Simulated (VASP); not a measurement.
# SrCoN2 (P4/mmm) in VASP: further runs, part 2 of 2

VASP 6.6.1. Earlier steps stand in the parts before.

### 4 Single point, PBE, collinear spin, ferromagnetic start

This run uses another cell than the first one, of 13.47 Å³/atom.

Input file INCAR:

```
PREC = Accurate ; ENCUT = 520
EDIFF = 1E-7 ; ISMEAR = 0
SIGMA = 0.1 ; LREAL = F
LASPH = T ; NELM = 150
ALGO = Normal ; ISIF = 2
LWAVE = F ; LCHARG = T
ISPIN = 2 ; MAGMOM = 0 0.96 0.5 0.5
LORBIT = 11 ; LMAXMIX = 4
GGA = PE ; LELF = T
LVHAR = T ; NBANDS = 26
```

Input file KPOINTS:

```
Automatic mesh
0
Gamma
  6 6 4
```

Input file POSCAR:

```
SrCoN2
1.0
    3.7081377887      0.0000000000      0.0000000000
    0.0000000000      3.7081377887      0.0000000000
    0.0000000000      0.0000000000      3.9171697078
Sr Co N
1 1 2
Direct
    0.5000000000      0.5000000000      0.5000000000
    0.0000000000      0.0000000000      0.0000000000
    0.5000000000      0.0000000000      0.0000000000
    0.0000000000      0.5000000000      0.0000000000
```

Launch:

```sh
cat potpaw_PBE.64/Sr_sv/POTCAR potpaw_PBE.64/Co/POTCAR potpaw_PBE.64/N/POTCAR > POTCAR
mpirun -np 1 vasp_std > vasp.out
```

Run time: 2.8 min. Hardware: 1 thread of Intel Xeon 6975P-C (Granite Rapids), shared host; peak memory 0.22 GiB.

It converged, with:

| Property | Result |
| --- | --- |
| Free energy | -25.6516 eV |
| Pressure | -0.6 GPa |
| Net moment | 0.00 μB per cell |
| Valence electrons inside the program's atomic spheres | Sr 8.09; Co 8.53; N 3.61 |

Stress tensor (GPa, compression positive):
```
-1.65  0.00  0.00
 0.00 -1.65  0.00
 0.00  0.00  1.37
```

Levels at points of the mesh, in eV from the Fermi level:
Spin up:
```csv
k point,band 10,band 11,band 12,band 13,band 14,band 15,band 16,band 17,band 18,band 19
"(0.00, 0.00, 0.00)",-2.39,-2.38,-1.79,-1.79,-1.04,-0.48,-0.02,-0.02,2.04,4.36
"(0.50, 0.00, 0.00)",-2.94,-2.91,-2.37,-1.81,-1.73,0.63,0.85,1.49,3.52,6.07
"(0.50, 0.50, 0.00)",-4.11,-4.11,-2.12,-0.24,0.47,0.47,0.81,4.82,5.25,7.43
"(0.00, 0.00, 0.50)",-2.35,-2.31,-1.80,-1.80,-1.19,-0.38,-0.26,-0.26,3.51,6.73
"(0.50, 0.00, 0.50)",-2.73,-2.36,-1.92,-1.48,-1.22,0.25,0.27,1.88,4.28,5.73
"(0.50, 0.50, 0.50)",-3.65,-3.65,-0.89,0.26,0.34,0.75,0.75,0.96,5.27,6.99
```
Spin down:
```csv
k point,band 11,band 12,band 13,band 14,band 15,band 16,band 17,band 18
"(0.00, 0.00, 0.00)",-2.38,-1.79,-1.79,-1.04,-0.48,-0.02,-0.02,2.04
"(0.50, 0.00, 0.00)",-2.91,-2.37,-1.81,-1.73,0.63,0.85,1.49,3.52
"(0.50, 0.50, 0.00)",-4.11,-2.12,-0.24,0.47,0.47,0.81,4.82,5.25
"(0.00, 0.00, 0.50)",-2.31,-1.80,-1.80,-1.19,-0.38,-0.26,-0.26,3.51
"(0.50, 0.00, 0.50)",-2.36,-1.92,-1.48,-1.22,0.25,0.27,1.88,4.28
"(0.50, 0.50, 0.50)",-3.65,-0.89,0.26,0.34,0.75,0.75,0.96,5.27
```

Caveat: the k points lie up to 0.40 Å⁻¹ apart; the moments typed at the start vanished in this run. With open d or f shells a metallic result of PBE can be an artefact of self-interaction; +U or a hybrid may open a gap.

### 5 Relaxation of cell and atoms, PBE, collinear spin, ferromagnetic start

This run uses another cell than the first one, of 15.49 Å³/atom.

Input file INCAR:

```
SYSTEM = SrCoN2
ALGO = Normal ; EDIFF = 1E-6
EDIFFG = -0.04 ; ENCUT = 600
GGA = PE ; IBRION = 2
ISIF = 3 ; ISMEAR = 0
ISPIN = 2 ; LASPH = .TRUE.
LCHARG = .FALSE. ; LMAXMIX = 4
LORBIT = 11 ; LREAL = .FALSE.
LWAVE = .FALSE. ; MAGMOM = 0 3 0 0
NELM = 150 ; NSW = 90
PREC = Accurate ; SIGMA = 0.1
```

Input file KPOINTS:

```
k-points
0
G
  4 4 4
  0 0 0
```

Input file POSCAR:

```
SrCoN2
1.0
    4.0590000000      0.0000000000      0.0000000000
    0.0000000000      4.0590000000      0.0000000000
    0.0000000000      0.0000000000      3.7606540700
Sr Co N
1 1 2
Direct
    0.5000000000      0.5000000000      0.5000000000
    0.0000000000      0.0000000000      0.0000000000
    0.5000000000      0.0000000000      0.0000000000
    0.0000000000      0.5000000000      0.0000000000
```

Potentials or basis: VASP PAW PBE potentials, release 64 (Sr_sv, Co, N).

Launch:

```sh
cat potpaw_PBE.64/Sr_sv/POTCAR potpaw_PBE.64/Co/POTCAR potpaw_PBE.64/N/POTCAR > POTCAR
mpirun -np 1 vasp_std > vasp.out
```

OUTCAR:

```text
SYSTEM = SrCoN2
   EDIFF = 1E-6
   EDIFFG = -0.04
   ENCUT = 600
   GGA = PE
   IBRION = 2
   ISIF = 3
   ISMEAR = 0
   ISPIN = 2
   LASPH = .TRUE.
   LORBIT = 11
   LREAL = .FALSE.
   NELM = 150
   NSW = 90
   PREC = Accurate

 ion  position               nearest neighbor table
   1  0.500  0.500  0.500-   3 2.77   4 2.77   3 2.77   4 2.77   3 2.77   3 2.77   4 2.77   4 2.77
                             2 3.43   2 3.43   2 3.43   2 3.43   2 3.43   2 3.43   2 3.43   2 3.43
   2  0.000  0.000  0.000-   3 2.03   4 2.03   4 2.03   3 2.03   1 3.43   1 3.43   1 3.43   1 3.43
                             1 3.43   1 3.43   1 3.43   1 3.43
   3  0.500  0.000  0.000-   2 2.03   2 2.03   1 2.77   1 2.77   1 2.77   1 2.77
   4  0.000  0.500  0.000-   2 2.03   2 2.03   1 2.77   1 2.77   1 2.77   1 2.77

  LATTYP: Found a simple tetragonal cell.
 ALAT       =     4.0590000000
 C/A-ratio  =     0.9264976768

  Lattice vectors:

 A1 = (   4.0590000000,   0.0000000000,   0.0000000000)
[... 474 lines left out ...]
 k-point     1 :       0.0000    0.0000    0.0000
  band No.  band energies     occupation
      1     -29.1783      1.00000
      2     -11.1840      1.00000
      3     -11.1698      1.00000
      4     -11.1698      1.00000
      5     -10.7674      1.00000
      6      -8.6617      1.00000
[... 390 lines left out ...]
      6      -9.0772      1.00000
[... 12 lines left out ...]
     19      11.6161      0.00000
     20      11.6161      0.00000
 Fermi energy:         4.8127690567

 spin component 2

 k-point     1 :       0.0000    0.0000    0.0000
  band No.  band energies     occupation
      1     -29.1675      1.00000
      2     -11.1560      1.00000
      3     -11.1560      1.00000
      4     -11.1553      1.00000
      5     -10.0112      1.00000
      6      -7.8246      1.00000
[... 434 lines left out ...]
  FREE ENERGIE OF THE ION-ELECTRON SYSTEM (eV)
  ---------------------------------------------------
  free  energy   TOTEN  =       -25.6876420197 eV

  energy  without entropy=      -25.6775523455  energy(sigma->0) =      -25.68259718

 reached required accuracy - stopping structural energy minimisation

 total charge

# of ion       s       p       d       tot
------------------------------------------
    1        2.009   5.806   0.261   8.075
    2        0.490   0.712   7.305   8.506
    3        1.273   2.317   0.000   3.590
    4        1.273   2.317   0.000   3.590
--------------------------------------------------
tot          5.045  11.152   7.565  23.762

 magnetization (x)

# of ion       s       p       d       tot
------------------------------------------
    1       -0.000   0.004   0.012   0.015
    2       -0.007  -0.007   0.878   0.864
    3        0.017   0.424   0.000   0.442
    4        0.017   0.424   0.000   0.442
--------------------------------------------------
tot          0.028   0.845   0.890   1.763
```

CONTCAR:

```text
SrCoN2
   1.00000000000000
     3.7190826095242824    0.0000000000000000    0.0000000000000000
     0.0000000000000000    3.7190826095242824    0.0000000000000000
     0.0000000000000000    0.0000000000000000    3.9507251551485387
  Sr              Co              N
     1     1     2
Direct
     0.5000000000000000    0.5000000000000000    0.5000000000000000
     0.0000000000000000    0.0000000000000000    0.0000000000000000
     0.5000000000000000    0.0000000000000000    0.0000000000000000
     0.0000000000000000    0.5000000000000000    0.0000000000000000

  0.00000000E+00  0.00000000E+00  0.00000000E+00
  0.00000000E+00  0.00000000E+00  0.00000000E+00
  0.00000000E+00  0.00000000E+00  0.00000000E+00
  0.00000000E+00  0.00000000E+00  0.00000000E+00
```

Run time: 3.7 min. Hardware: 1 thread of Intel Xeon 6975P-C (Granite Rapids), shared host; peak memory 0.24 GiB.

Results:

```
Free energy                                           : -25.6876 eV
Relaxed volume                                        : 13.66 Å³/atom
Relaxed cell                                          : a = 3.719 Å, b = 3.719 Å, c = 3.951 Å, α = 90.00°, β = 90.00°, γ = 90.00°
Space group after relaxing (to 0.1 Å)                 : P4/mmm (No. 123)
Energy gained by relaxing                             : 175.7 meV/atom
Ionic steps                                           : 8
Pressure after relaxing                               : -0.4 GPa
Net moment                                            : 2.08 μB per cell
Site moments                                          : Sr +0.01; Co +0.86; N +0.44 μB
Valence electrons inside the program's atomic spheres : Sr 8.07; Co 8.51; N 3.59
```

Step by step:
```
step  energy change (eV)  largest force (eV/Å)  pressure (GPa)  volume (Å³)
   1              0.0000                0.0000          -13.26        61.96
   2             -0.5651                0.0000            5.73        51.03
   3             -0.6314                0.0000            3.34        52.49
   4             -0.6338                0.0000            2.43        52.99
   5             -0.6856                0.0000            1.30        53.83
   6             -0.7025                0.0000           -0.46        54.72
   7             -0.7027                0.0000           -0.36        54.61
   8             -0.7028                0.0000           -0.37        54.64
```

Final structure:
```cif
data_structure
_symmetry_space_group_name_H-M 'P 1'
_symmetry_Int_Tables_number 1
_cell_length_a 3.7191
_cell_length_b 3.7191
_cell_length_c 3.9507
_cell_angle_alpha 90.000
_cell_angle_beta 90.000
_cell_angle_gamma 90.000
_cell_volume 54.64
loop_
_atom_site_label
_atom_site_type_symbol
_atom_site_fract_x
_atom_site_fract_y
_atom_site_fract_z
_atom_site_occupancy
Sr1 Sr 0.50000 0.50000 0.50000 1
Co1 Co 0.00000 0.00000 0.00000 1
N1 N 0.50000 0.00000 0.00000 1
N2 N 0.00000 0.50000 0.00000 1
```

Caveat: the k points lie up to 0.42 Å⁻¹ apart in the final cell; a cell with one magnetic atom can't hold antiferromagnetic order, which such compounds often take. With open d or f shells a metallic result of PBE can be an artefact of self-interaction; +U or a hybrid may open a gap.

### 6 Relaxation of cell and atoms, PBE, collinear spin, ferromagnetic start

Input file INCAR:

```
PREC     = Accurate       # precision mode
ENCUT    = 600            # plane-wave cutoff, eV
EDIFF    = 1E-6           # SCF threshold, eV
ISMEAR   = 0              # smearing method
SIGMA    = 0.1            # smearing width, eV
LREAL    = F              # projectors in reciprocal space
LASPH    = T              # aspherical terms in the spheres
NELM     = 150            # most SCF steps
ALGO     = Normal         # electronic algorithm
ISIF     = 3              # what is computed and relaxed
LWAVE    = F              # write WAVECAR
LCHARG   = F              # write CHGCAR
ISPIN    = 2              # spin polarisation
MAGMOM   = 0 0.96 0.5 0.5 # initial moments
LORBIT   = 11             # projections on sites
LMAXMIX  = 4              # l up to which the mixer works
GGA      = PE             # functional
IBRION   = 2              # ionic algorithm
NSW      = 90             # ionic steps
EDIFFG   = -0.04          # ionic threshold
```

Input file KPOINTS:

```
Automatic mesh
0
Gamma
  6 6 4
```

Input file POSCAR:

```
SrCoN2
1.0
    3.7151162651      0.0000000000      0.0000000000
    0.0000000000      3.7151162651      0.0000000000
    0.0000000000      0.0000000000      3.9387704093
Sr Co N
1 1 2
Direct
    0.5000000000      0.5000000000      0.5000000000
    0.0000000000      0.0000000000      0.0000000000
    0.5000000000      0.0000000000      0.0000000000
    0.0000000000      0.5000000000      0.0000000000
```

Potentials or basis: VASP PAW PBE potentials, release 64 (Sr_sv, Co, N).

Launch:

```sh
cat potpaw_PBE.64/Sr_sv/POTCAR potpaw_PBE.64/Co/POTCAR potpaw_PBE.64/N/POTCAR > POTCAR
mpirun -np 1 vasp_std > vasp.out
```

OUTCAR:

```text
PREC = Accurate
   ENCUT = 600
   EDIFF = 1E-6
   ISMEAR = 0
   LREAL = F
   LASPH = T
   NELM = 150
   ISIF = 3
   ISPIN = 2
   LORBIT = 11
   GGA = PE
   IBRION = 2
   NSW = 90
   EDIFFG = -0.04

 ion  position               nearest neighbor table
   1  0.500  0.500  0.500-   3 2.71   4 2.71   3 2.71   4 2.71   3 2.71   3 2.71   4 2.71   4 2.71
                             2 3.28   2 3.28   2 3.28   2 3.28   2 3.28   2 3.28   2 3.28   2 3.28
   2  0.000  0.000  0.000-   3 1.86   4 1.86   4 1.86   3 1.86   1 3.28   1 3.28   1 3.28   1 3.28
                             1 3.28   1 3.28   1 3.28   1 3.28
   3  0.500  0.000  0.000-   2 1.86   2 1.86   1 2.71   1 2.71   1 2.71   1 2.71
   4  0.000  0.500  0.000-   2 1.86   2 1.86   1 2.71   1 2.71   1 2.71   1 2.71

  LATTYP: Found a simple tetragonal cell.
 ALAT       =     3.7151162651
 C/A-ratio  =     1.0602011157

  Lattice vectors:

 A1 = (   3.7151162651,   0.0000000000,   0.0000000000)
 A2 = (   0.0000000000,   3.7151162651,   0.0000000000)
 A3 = (   0.0000000000,   0.0000000000,   3.9387704093)

Analysis of symmetry for initial positions (statically):
=====================================================================
 Subroutine PRICEL returns:
 Original cell was already a primitive cell.

 Routine SETGRP: Setting up the symmetry group for a
 simple tetragonal supercell.

[... 196 lines left out ...]
  Total       -0.9557917     -0.9557917      0.0705898      0.0000000     -0.0000000      0.0000000
  in kB      -28.1687990    -28.1687990      2.0804009      0.0000000     -0.0000000      0.0000000
  external PRESSURE =     -18.0857324 kB  Pullay stress =       0.0000000 kB
[... 141 lines left out ...]
 number of electron      29.0000000 magnetization      -0.0033918

 number of electron      29.0000000 magnetization       0.0001005

 Free energy of the ion-electron system (eV)
  ---------------------------------------------------
  ext. energy  EPLUGINS =         0.00000000
  ---------------------------------------------------
  free energy    TOTEN  =       -25.66040065 eV

  energy without entropy =      -25.62991433  energy(sigma->0) =      -25.64515749

 E-fermi :   4.9864     XC(G=0): -10.9772

 val. band max:        4.9790709628   @ k =   0.5000   0.3333   0.2500
 cond. band min:       4.9995302872   @ k =   0.1667   0.0000   0.2500
 fundamental gap:      0.0204593245
 Fermi energy:         4.9863706260

 spin component 1

 k-point     1 :       0.0000    0.0000    0.0000
  band No.  band energies     occupation
      1     -29.0028      1.00000
      2     -11.0061      1.00000
      3     -10.9915      1.00000
      4     -10.9915      1.00000
      5     -10.4393      1.00000
      6      -8.2443      1.00000
[... 517 lines left out ...]
     18       9.2228      0.00000
     19      10.5119      0.00000

 [... further k-points ...]

 spin component 2

 k-point     1 :       0.0000    0.0000    0.0000
  band No.  band energies     occupation
      1     -29.0027      1.00000
      2     -11.0060      1.00000
      3     -10.9915      1.00000
      4     -10.9915      1.00000
      5     -10.4393      1.00000
      6      -8.2443      1.00000
[... 550 lines left out ...]
  FREE ENERGIE OF THE ION-ELECTRON SYSTEM (eV)
  ---------------------------------------------------
  free  energy   TOTEN  =       -25.6604006501 eV

  energy  without entropy=      -25.6299143269  energy(sigma->0) =      -25.64515749

 reached required accuracy - stopping structural energy minimisation

 total charge

# of ion       s       p       d       tot
------------------------------------------
    1        2.011   5.806   0.271   8.088
    2        0.505   0.735   7.327   8.568
    3        1.281   2.317   0.000   3.599
    4        1.281   2.317   0.000   3.599
--------------------------------------------------
tot          5.079  11.175   7.598  23.853

 magnetization (x)

# of ion       s       p       d       tot
------------------------------------------
    1        0.000  -0.000   0.000   0.000
    2       -0.000  -0.000  -0.000  -0.000
    3        0.000  -0.000   0.000  -0.000
    4        0.000  -0.000   0.000  -0.000
--------------------------------------------------
tot          0.000  -0.000  -0.000  -0.000
```

Wall time 4.9 min (1 thread of Intel Xeon 6975P-C (Granite Rapids), shared host); peak memory 0.25 GiB.

What came out:

```yaml
Free_energy: -25.6604 eV
Relaxed_volume: 13.45 Å³/atom
Relaxed_cell: a = 3.689 Å, b = 3.689 Å, c = 3.954 Å, α = 90.00°, β = 90.00°, γ = 90.00°
Space_group_after_relaxing_to_0.1_Å: P4/mmm (No. 123)
Energy_gained_by_relaxing: 1.9 meV/atom
Ionic_steps: 5
Pressure_after_relaxing: 0.1 GPa
Net_moment: 0.00 μB per cell
Valence_electrons_inside_the_program's_atomic_spheres: Sr 8.09; Co 8.57; N 3.60
```

The path:
```csv
step,energy change (eV),largest force (eV/Å),pressure (GPa),volume (Å³)
1,0.0000,0.0000,-1.81,54.36
2,-0.0035,0.0000,1.92,53.16
3,-0.0067,0.0000,0.36,53.64
4,-0.0067,0.0000,0.32,53.66
5,-0.0074,0.0000,0.14,53.80
```

Final structure:
```
Sr Co N
1.0
     3.68853    0.00000    0.00000
     0.00000    3.68853    0.00000
     0.00000    0.00000    3.95414
Sr Co N
1 1 2
Direct
  0.50000 0.50000 0.50000
  0.00000 0.00000 0.00000
  0.50000 0.00000 0.00000
  0.00000 0.50000 0.00000
```

Caveat: the k points lie up to 0.40 Å⁻¹ apart in the final cell; the moments typed at the start vanished in this run. With open d or f shells a metallic result of PBE can be an artefact of self-interaction; +U or a hybrid may open a gap.

### 7 The runs side by side

| task | cell | k mesh | cutoff (eV) | gap on the mesh (eV) | pressure (GPa) | moment (μB) | relaxed volume (Å³/atom) |
| --- | --- | --- | --- | --- | --- | --- | --- |
| single point | a = 3.715, b = 3.715, c = 3.939 Å, 4 atoms | 4 × 4 × 4 | 520 | none | -1.5 | 0.71 | - |
| single point | a = 4.059, b = 4.059, c = 3.761 Å, 4 atoms | 4 × 4 × 4 | 520 | none | -13.2 | 3.45 | - |
| single point | a = 3.708, b = 3.708, c = 3.917 Å, 4 atoms | 6 × 6 × 4 | 520 | none | -0.6 | 0.00 | - |
| relaxation of cell and atoms | relaxed from a = 4.059, b = 4.059, c = 3.761 Å, 4 atoms | 4 × 4 × 4 | 600 | none | -0.4 | 2.08 | 13.66 |
| relaxation of cell and atoms | relaxed from a = 3.715, b = 3.715, c = 3.939 Å, 4 atoms | 6 × 6 × 4 | 600 | none | 0.1 | 0.00 | 13.45 |

Alike in all rows: level PBE; potentials or basis VASP PAW PBE potentials, release 64 (Sr_sv, Co, N); spin collinear, ferromagnetic start; smearing gaussian 0.1 eV.

Caveats: all runs use coarse meshes; a cell with one magnetic atom can't hold antiferromagnetic order, which such compounds often take (at least some runs); the moments typed at the start vanished in this run (at least some runs).

Absolute energies hang on the potentials; compare differences alone.

The gap in the log of VASP goes by the Fermi energy; the results here count the filled bands.